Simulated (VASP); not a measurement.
# Hf16HN16 (a cell with a defect) in VASP: single point with PBE

Aim: the single point of Hf16HN16 (a cell with a defect) with PBE.

Everything below comes from runs of VASP 6.6.1. Logs are shortened: lines on timing, memory, paths and dates and some standing lists are left out, and cuts for length are marked.

## Step 1: The cell of the first run

The cell holds a defect, 33 atoms: a = 7.877 Å, b = 7.877 Å, c = 7.877 Å, α = 109.47°, β = 109.47°, γ = 109.47°.

## Step 2: Single point, PBE

INCAR

```
SYSTEM = Hf16HN16
  ALGO = Normal
  EDIFF = 1E-6
  ENCUT = 520
  GGA = PE
  ISIF = 2
  ISMEAR = 1
  LASPH = .True.
  LCHARG = .True.
  LELF = .True.
  LREAL = Auto
  LVHAR = .True.
  LWAVE = .False.
  NBANDS = 142
  NELM = 100
  PREC = Accurate
  SIGMA = 0.1
```

KPOINTS

```
k-points
0
Gamma
  2 2 2
  0 0 0
```

POSCAR

```
Hf16HN16
1.0
   -4.5478633500      4.5478633500      4.5478633500
    4.5478633500     -4.5478633500      4.5478633500
    4.5478633500      4.5478633500     -4.5478633500
Hf N H
16 16 1
Direct
    0.0026486974      0.0021866161      0.0013372341
   -0.0028235807      0.2492097129      0.7458242386
    0.0001057173      0.5025229632      0.5027542510
   -0.0020932292      0.7471473446      0.2500729118
    0.2497374451     -0.0033708522      0.7459523166
    0.2498468317      0.2494456918      0.4971549752
    0.2510179108      0.4979904640      0.2497294627
    0.2508896544      0.7467734693     -0.0030635622
    0.5038800768     -0.0005363054      0.5023596535
    0.4985013933      0.2496155857      0.2498398208
    0.5030265021      0.5029475514     -0.0005253918
    0.5008691768      0.7534424433      0.7526667015
    0.7473346430     -0.0028959722      0.2502197347
    0.7474266915      0.2494597046     -0.0033874695
    0.7539312892      0.5001000977      0.7524348892
    0.7538643389      0.7537834107      0.5000637091
    0.0037721512      0.0030711057      0.4992116089
   -0.0194904185      0.2498664183      0.2495311939
    0.0035412537      0.4994075084      0.0026816069
    0.0009071848      0.7533263904      0.7531729487
    0.2504795408     -0.0201299793      0.2495610363
    0.2506237892      0.2498836309     -0.0203447229
    0.2505837164      0.4967823042      0.7460884740
    0.2504467926      0.7463051414      0.4964363426
    0.5000757082      0.0030071276      0.0025991355
    0.4975559756      0.2499498092      0.7461520812
    0.5205592410      0.5198785687      0.5197005425
    0.4972637904      0.7462623036      0.2495203799
    0.7540061840      0.0002089366      0.7532131877
    0.7469950389      0.2499646815      0.4964715218
    0.7469812387      0.4967886604      0.2494887572
    0.7540249170      0.7533225357      0.0000158428
    0.2505624338      0.2498954089      0.2496241968
```

Potentials or basis: VASP PAW PBE potentials, release 64 (Hf_pv, N, H).

Started as:

```sh
> cat potpaw_PBE.64/Hf_pv/POTCAR potpaw_PBE.64/N/POTCAR potpaw_PBE.64/H/POTCAR > POTCAR
> mpirun -np 1 vasp_std > vasp.out
```

OUTCAR:

```text
SYSTEM = Hf16HN16
   EDIFF = 1E-6
   ENCUT = 520
   GGA = PE
   ISIF = 2
   ISMEAR = 1
   LASPH = .True.
   LREAL = Auto
   NELM = 100
   PREC = Accurate

 ion  position               nearest neighbor table
   1  0.003  0.002  0.001-  33 1.95  29 2.25  20 2.25  32 2.26  22 2.36  18 2.36  21 2.36   7 3.19
                             6 3.19  10 3.19  16 3.22  12 3.23  15 3.23   5 3.23  14 3.23   2 3.23
   2  0.997  0.249  0.746-  22 2.22  17 2.27  29 2.27  30 2.28  23 2.28  19 2.28   9 3.17  15 3.18
                            16 3.19  13 3.19   3 3.19   8 3.20  14 3.22   6 3.22   1 3.23   7 3.24
   3  0.000  0.503  0.503-  18 2.22  30 2.27  23 2.27  20 2.28  24 2.28  31 2.28   5 3.18   8 3.18
                            15 3.19   2 3.19   4 3.20  16 3.20  12 3.22  10 3.23   6 3.23   7 3.24
   4  0.998  0.747  0.250-  21 2.21  17 2.27  24 2.27  32 2.28  31 2.28  19 2.28  16 3.18  11 3.18
                             5 3.19   3 3.20  15 3.20  14 3.20  13 3.22   7 3.23   6 3.23   1 3.24
   5  0.250  0.997  0.746-  22 2.21  17 2.27  20 2.27  24 2.28  25 2.28  26 2.28   3 3.18  12 3.18
                             4 3.19  16 3.19  14 3.20   9 3.20   8 3.22   6 3.23   1 3.23  10 3.24
   6  0.250  0.249  0.497-  33 1.95  17 2.25  23 2.25  26 2.26  18 2.36  21 2.36  27 2.36   1 3.19
                            10 3.19   7 3.19   2 3.22   5 3.23   4 3.23  11 3.23  13 3.23   3 3.23
   7  0.251  0.498  0.250-  33 1.95  28 2.25  24 2.25  19 2.26  27 2.36  22 2.36  18 2.36   1 3.19
                            10 3.19   6 3.19   9 3.23   8 3.23   4 3.23  11 3.23  16 3.23  12 3.23
   8  0.251  0.747  0.997-  21 2.21  28 2.27  25 2.27  20 2.28  19 2.28  23 2.28   3 3.18  12 3.18
                            11 3.19  13 3.19  15 3.20   2 3.20   5 3.22   7 3.23  10 3.23   1 3.24
   9  0.504  0.999  0.502-  21 2.22  28 2.27  30 2.27  29 2.28  24 2.28  26 2.28   2 3.17  14 3.18
[... 16 lines left out ...]
  18  0.981  0.250  0.250-  14 2.21   3 2.22  13 2.22   6 2.36   1 2.36   7 2.36
  19  0.004  0.499  0.003-   7 2.26  14 2.27   8 2.28  15 2.28   4 2.28   2 2.28
  20  0.001  0.753  0.753-   1 2.25   5 2.27  15 2.27   3 2.28   8 2.28  16 2.28
  21  0.250  0.980  0.250-   4 2.21   8 2.21   9 2.22  10 2.36   6 2.36   1 2.36
  22  0.251  0.250  0.980-  11 2.21   5 2.21   2 2.22   1 2.36   7 2.36  10 2.36
[... 8 lines left out ...]
  31  0.747  0.497  0.249-  10 2.26  11 2.28   4 2.28  14 2.28   3 2.28  16 2.28
  32  0.754  0.753  0.000-   1 2.26   4 2.28  12 2.28  15 2.28  11 2.28  13 2.28
  33  0.251  0.250  0.250-   7 1.95   6 1.95  10 1.95   1 1.95

  LATTYP: Found a body centered cubic cell.
 ALAT       =     9.0957267000

  Lattice vectors:

 A1 = (  -4.5478633500,   4.5478633500,   4.5478633500)
 A2 = (   4.5478633500,  -4.5478633500,   4.5478633500)
 A3 = (   4.5478633500,   4.5478633500,  -4.5478633500)

Analysis of symmetry for initial positions (statically):
=====================================================================
 Subroutine PRICEL returns:
 Original cell was already a primitive cell.

 Routine SETGRP: Setting up the symmetry group for a
 body centered cubic supercell.

 Subroutine GETGRP returns: Found  1 space group operations
 (whereof  1 operations were pure point group operations)
 out of a pool of 48 trial point group operations.

The static configuration has the point symmetry C_1 .

Analysis of symmetry for dynamics (positions and initial velocities):
=====================================================================
 Subroutine PRICEL returns:
 Original cell was already a primitive cell.

 Routine SETGRP: Setting up the symmetry group for a
 body centered cubic supercell.

 Subroutine GETGRP returns: Found  1 space group operations
 (whereof  1 operations were pure point group operations)
 out of a pool of 48 trial point group operations.

The dynamic configuration has the point symmetry C_1 .

 Subroutine INISYM returns: Found  1 space group operations
 (whereof  1 operations are pure point group operations),
 and found     1 'primitive' translations

----------------------------------------------------------------------------------------

                                     Primitive cell

  volume of cell :     376.2549

  direct lattice vectors                    reciprocal lattice vectors
    -4.547863350  4.547863350  4.547863350     0.000000000  0.109941738  0.109941738
     4.547863350 -4.547863350  4.547863350     0.109941738  0.000000000  0.109941738
     4.547863350  4.547863350 -4.547863350     0.109941738  0.109941738  0.000000000

  length of vectors
     7.877130388  7.877130388  7.877130388     0.155481097  0.155481097  0.155481097

  position of ions in fractional coordinates (direct lattice)
     0.002648697  0.002186616  0.001337234
     0.997176419  0.249209713  0.745824239
     0.000105717  0.502522963  0.502754251
     0.997906771  0.747147345  0.250072912
     0.249737445  0.996629148  0.745952317
     0.249846832  0.249445692  0.497154975
[... 25 lines left out ...]
     0.754024917  0.753322536  0.000015843
     0.250562434  0.249895409  0.249624197

  ion indices of the primitive-cell ions
   primitive index   ion index
                 1           1
                 2           2
                 3           3
                 4           4
                 5           5
                 6           6
[... 25 lines left out ...]
                32          32
                33          33

----------------------------------------------------------------------------------------

 KPOINTS: k-points

Automatic generation of k-mesh.
 Grid dimensions read from file:
 generate k-points for:    2    2    2

 Generating k-lattice:

  Cartesian coordinates                     Fractional coordinates (reciprocal lattice)
     0.000000000  0.054970869  0.054970869     0.500000000  0.000000000  0.000000000
     0.054970869  0.000000000  0.054970869     0.000000000  0.500000000  0.000000000
     0.054970869  0.054970869  0.000000000     0.000000000  0.000000000  0.500000000

  Length of vectors
     0.077740548  0.077740548  0.077740548

  Shift w.r.t. Gamma in fractional coordinates (k-lattice)
     0.000000000  0.000000000  0.000000000

 Subroutine IBZKPT returns following result:
 ===========================================

 Found      8 irreducible k-points:

 Following reciprocal coordinates:
            Coordinates               Weight
  0.000000  0.000000  0.000000      1.000000
  0.500000  0.000000  0.000000      1.000000
  0.000000  0.500000  0.000000      1.000000
  0.000000  0.000000  0.500000      1.000000
  0.500000  0.000000  0.500000      1.000000
  0.500000  0.500000  0.000000      1.000000
  0.000000  0.500000  0.500000      1.000000
  0.500000  0.500000  0.500000      1.000000
   k-points           NKPTS =      8   k-points in BZ     NKDIM =      8   number of bands    NBANDS=    142
   number of dos      NEDOS =    301   number of ions     NIONS =     33
   total plane-waves  NPLWV = 216000
   dimension x,y,z NGX =    60 NGY =   60 NGZ =   60
   dimension x,y,z NGXF=   120 NGYF=  120 NGZF=  120
   ions per type =              16  16   1
   NGX,Y,Z   is equivalent  to a cutoff of  12.66, 12.66, 12.66 a.u.
   NGXF,Y,Z  is equivalent  to a cutoff of  25.33, 25.33, 25.33 a.u.
 SYSTEM =  Hf16HN16
   PREC   = accura    normal or accurate (medium, high low for compatibility)
   ISTART =      0    job   : 0-new  1-cont  2-samecut
   ICHARG =      2    charge: 1-file 2-atom 10-const
   ISPIN  =      1    spin polarized calculation?
   LNONCOLLINEAR =      F non collinear calculations
   LSORBIT =      F    spin-orbit coupling
   LASPH  =      T    aspherical Exc in radial PAW
   ENCUT  =  520.0 eV  38.22 Ry    6.18 a.u.  14.65 14.65 14.65*2*pi/ulx,y,z
   NELM   =    100;   NELMIN=  2; NELMDL= -5     # of ELM steps
   EDIFF  = 0.1E-05   stopping-criterion for ELM
   LREAL  =      T    real-space projection
   EDIFFG = 0.1E-04   stopping-criterion for IOM
   NSW    =      0    number of steps for IOM
   IBRION =     -1    ionic relax: 0-MD 1-quasi-New 2-CG
   NFREE  =      0    steps in history (QN), initial steepest desc. (CG)
   ISIF   =      2    stress and relaxation
   ISYM   =      2    0-nonsym 1-usesym 2-fastsym
   POTIM  = 0.5000    time-step for ionic-motion
   TEBEG  =    0.0;   TEEND  =   0.0 temperature during run
   PSTRESS=    0.0 pullay stress
   NELECT =     241.0000    total number of electrons
   NUPDOWN=      -1.0000    fix difference up-down
   EMIN   =  10.00;   EMAX   =-10.00  energy-range for DOS
   EFERMI =   0.00;   METHOD = LEGACY
   ISMEAR =     1;   SIGMA  =   0.10  broadening in eV -4-tet -1-fermi 0-gaus
   EFERMI_NEDOS =   21; number of points for ismear=-14 and -15
   IALGO  =     38    algorithm
   IMIX   =      4    mixing-type and parameters
     AMIX     =   0.40;   BMIX     =  1.00
     AMIX_MAG =   1.60;   BMIX_MAG =  1.00
  volume/ion in A,a.u.               =      11.40        76.94
  Fermi-wavevector in a.u.,A,eV,Ry     =   1.411193  2.666768 27.095539  1.991466
  Thomas-Fermi vector in A             =   2.533070
   LORBIT       =      0    0 simple, 1 ext, 2 COOP (PROOUT), +10 PAW based schemes
   GGA     = PE    functional components
   LHFCALC =     F    Hartree Fock is set to
   AEXX    =    0.0000 exact exchange contribution
   IVDW    =     0    specifies the selected vdW correction
   LEPSILON=     F    determine dielectric tensor
   LRPA    =     F    only Hartree local field effects (RPA)
 non-spin polarized calculation
 Methfessel and Paxton  Order N= 1 SIGMA  =   0.10
  energy-cutoff  :      520.00
  volume of cell :      376.25
 maximum number of plane-waves:     10192
 NGX is ok and might be reduce to    60
   NGX = 29   NGY = 29   NGZ = 29

 number of electron     240.9999995 magnetization

 Free energy of the ion-electron system (eV)
  ---------------------------------------------------
  ext. energy  EPLUGINS =         0.00000000
  ---------------------------------------------------
  free energy    TOTEN  =      -349.61957469 eV

  energy without entropy =     -349.63560134  energy(sigma->0) =     -349.62491691

 E-fermi :   8.2462     XC(G=0): -12.6560

 val. band max:        8.1811702675   @ k =   0.0000   0.5000   0.5000
 cond. band min:       8.3082642322   @ k =   0.5000   0.0000   0.0000
 fundamental gap:      0.1270939648
 Fermi energy:         8.2461996937

 k-point     1 :       0.0000    0.0000    0.0000
  band No.  band energies     occupation
      1     -23.8033      2.00000
      2     -23.7579      2.00000
      3     -23.7577      2.00000
      4     -23.6790      2.00000
      5     -23.6578      2.00000
      6     -23.6573      2.00000
[... 1069 lines left out ...]
    131      10.4294      0.00000
    132      10.8886      0.00000
 [bands above 132 left out]

------------------------ aborting loop because EDIFF is reached ----------------------------------------

  FORCE on cell =-STRESS in cart. coord.  units (eV):
  Direction    XX          YY          ZZ          XY          YZ          ZX
  --------------------------------------------------------------------------------------
  -------------------------------------------------------------------------------------
  Total        0.8841562      0.9070577      0.9212234     -0.0029587     -0.0162482     -0.0118536
  in kB        3.7649340      3.8624538      3.9227743     -0.0125986     -0.0691883     -0.0504753
  external PRESSURE =       3.8500540 kB  Pullay stress =       0.0000000 kB

 VOLUME and BASIS-vectors are now :
 -----------------------------------------------------------------------------
  energy-cutoff  :      520.00
  volume of cell :      376.25
      direct lattice vectors                 reciprocal lattice vectors
    -4.547863350  4.547863350  4.547863350     0.000000000  0.109941738  0.109941738
     4.547863350 -4.547863350  4.547863350     0.109941738  0.000000000  0.109941738
     4.547863350  4.547863350 -4.547863350     0.109941738  0.109941738  0.000000000

 POSITION                                       TOTAL-FORCE (eV/Angst)
 -----------------------------------------------------------------------------------
      0.00398      0.00818      0.01591        -0.002125      0.000713      0.002726
     -0.00974      6.79356      2.27649         0.000813      0.011552      0.007052
      4.57138      0.00153     -0.00057        -0.014247      0.006052      0.003367
     -0.00312      2.27772      6.79897        -0.000487      0.008564      0.015761
      6.78925     -0.00427      2.27582         0.014079      0.012334      0.000424
      2.25917      2.26282      0.00972         0.004613     -0.003849      0.002647
[... 25 lines left out ...]
     -0.00312      0.00327      6.85514         0.005011      0.002970     -0.005057
      1.13222      1.13829      1.14076         0.000179     -0.000053      0.000266
 -----------------------------------------------------------------------------------
    total drift:                               -0.004565      0.000197      0.003257

  FREE ENERGIE OF THE ION-ELECTRON SYSTEM (eV)
  ---------------------------------------------------
  free  energy   TOTEN  =      -349.6195746867 eV

  energy  without entropy=     -349.6356013432  energy(sigma->0) =     -349.62491691
```

Run time: 17 min. Hardware: 1 thread of AMD EPYC 7R13 (Zen 3), shared host; peak memory 0.64 GiB.

Results:

- Free energy: -349.6196 eV
- Pressure: 0.4 GPa
- Largest force: 0.022 eV/Å
- Band gap on the k mesh: zero (an odd number of electrons rules out a gap without spin polarisation)

Forces in eV/Å, atoms in the order of the input:
```
Hf  -0.002  0.001  0.003
Hf   0.001  0.012  0.007
Hf  -0.014  0.006  0.003
Hf   0.000  0.009  0.016
Hf   0.014  0.012  0.000
Hf   0.005 -0.004  0.003
Hf   0.004 -0.001 -0.006
Hf   0.012 -0.003  0.010
Hf  -0.001 -0.017 -0.002
Hf  -0.002 -0.003 -0.004
Hf  -0.003 -0.002 -0.018
Hf  -0.017 -0.004 -0.003
Hf   0.005 -0.003  0.018
Hf   0.000  0.013 -0.006
Hf  -0.005 -0.021  0.006
Hf  -0.003  0.010 -0.018
N   -0.003 -0.004 -0.004
N    0.006 -0.003 -0.004
N   -0.002 -0.004 -0.004
N   -0.004  0.000  0.001
N   -0.002  0.004 -0.008
N   -0.002 -0.006  0.005
N    0.002 -0.001  0.001
N    0.001  0.001 -0.003
N   -0.001 -0.002 -0.003
N   -0.001  0.004  0.000
N    0.004  0.004  0.004
N   -0.002  0.003  0.005
N    0.004 -0.004  0.003
N    0.001  0.003 -0.002
N    0.004 -0.002  0.004
N    0.005  0.003 -0.005
H    0.000  0.000  0.000
```

Caveat: the k points lie up to 0.49 Å⁻¹ apart, too coarse for converged energies and pressures of a metal; spin-orbit coupling is left out, which moves the levels of the heavy elements.
